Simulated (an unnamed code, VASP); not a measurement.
# TeMoS in VASP and in the unnamed code

```
Mo S Te
1.0
     3.34122    0.00000    0.00000
    -1.67061    2.89358    0.00000
     0.00000    0.00000   30.55030
Mo S Te
1 1 1
Direct
  0.00000 0.00000 0.30050
  0.33333 0.66667 0.34766
  0.66667 0.33333 0.23563
```

Alike in both runs: task single point; functional PBE; k mesh 6 × 6 × 1; occupations gaussian, width 0.001 eV; no spin polarisation.

|  | VASP | unnamed code |
| --- | --- | --- |
| version | VASP 6.6.1 | unnamed code |
| potentials or method | VASP PAW PBE potentials, release 64 (Mo_sv, S, Te) | plane waves |
| plane-wave cutoff (eV) | 400 | 420 |
| valence electrons in the cell | 26 | 36 |

The unnamed code gave:

```
gap on the k mesh at the Fermi level (eV) : 0.37
rms of the force components (eV/Å)        : 0.128
```

Question: Estimate VASP's values.

Answer: gap on the k mesh at the Fermi level (eV): 0.37; rms of the force components (eV/Å): 0.131.

Atom by atom the forces differ by 0.005 eV/Å (rms over components). VASP's potentials hold 26 valence electrons a cell and the unnamed code's 36, so a difference there can come from the potentials and not from the codes.

Neither program's run includes spin-orbit coupling.

Run times:

|  | VASP | unnamed code |
| --- | --- | --- |
| wall time | not given | 3.6 s |
| run on | 1 core | 4 threads |
| processor | Intel Xeon 8481C | Arm Neoverse N1 |
| launch command | `mpirun -np 1 vasp_std > vasp.out` | `dft run input.yaml --threads 4 --pin off --max-ram 4608MiB --backend cpu --events-out ev --progress --plain --runs-dir out` |

Each run was timed once on a shared host, so it is rough. A run may also have computed things that aren't shown. The unnamed code was a development build. These times show the scale of the cost.
